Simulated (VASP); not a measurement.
## MgI2: single point with revPBE+D3(BJ)

The system is MgI2, a slab with vacuum.

```
I Mg
1.0
     4.07304    0.00000    0.00000
    -2.03652    3.52736    0.00000
     0.00000    0.00000   28.35000
I Mg
2 1
Direct
  0.33333 0.66667 0.26359
  0.66667 0.33333 0.38342
  0.00000 0.00000 0.32370
```

| Property | Result |
| --- | --- |
| Program | VASP 6.6.1 |
| Task | single point |
| Functional | revPBE |
| Dispersion | D3(BJ) |
| Potentials or basis | VASP PAW PBE potentials, release 64 (I, Mg) |
| Cutoff | 520 eV |
| k mesh | 12 × 12 × 1 |
| Occupations | gaussian, width 0.04 eV |
| Spin | no spin polarisation |

```json
{"Largest force": "0.047 eV/Å", "Band gap on the k mesh": "3.69 eV (least direct gap 4.22 eV)", "Dispersion energy per atom": "-0.478 eV"}
```

Forces on the atoms (eV/Å):
```
I    0.000  0.000 -0.007
I    0.000  0.000  0.047
Mg   0.000  0.000 -0.040
```

Levels at points of the mesh, in eV from the valence-band top:
| k point | band 4 | band 5 | band 6 | band 7 | band 8 | band 9 | band 10 | band 11 | band 12 | band 13 |
| --- | --- | --- | --- | --- | --- | --- | --- | --- | --- | --- |
| (0.00, 0.00, 0.00) | -0.91 | -0.27 | -0.27 | 0.00 | 0.00 | 4.22 | 5.06 | 5.71 | 5.81 | 6.24 |
| (0.50, 0.00, 0.00) | -3.10 | -1.58 | -1.21 | -0.90 | -0.54 | 3.69 | 5.45 | 5.49 | 6.41 | 7.45 |

Run time: 3.9 min on 1 thread of Intel(R) Xeon(R) Platinum 8259CL CPU @ 2.50GHz (Skylake/Cascade Lake) (shared host), peak memory 0.52 GiB.

Caveat: the PAW data sets were made with another functional, which shifts forces and pressure a little; spin-orbit coupling is left out, which moves the levels of the heavy elements.
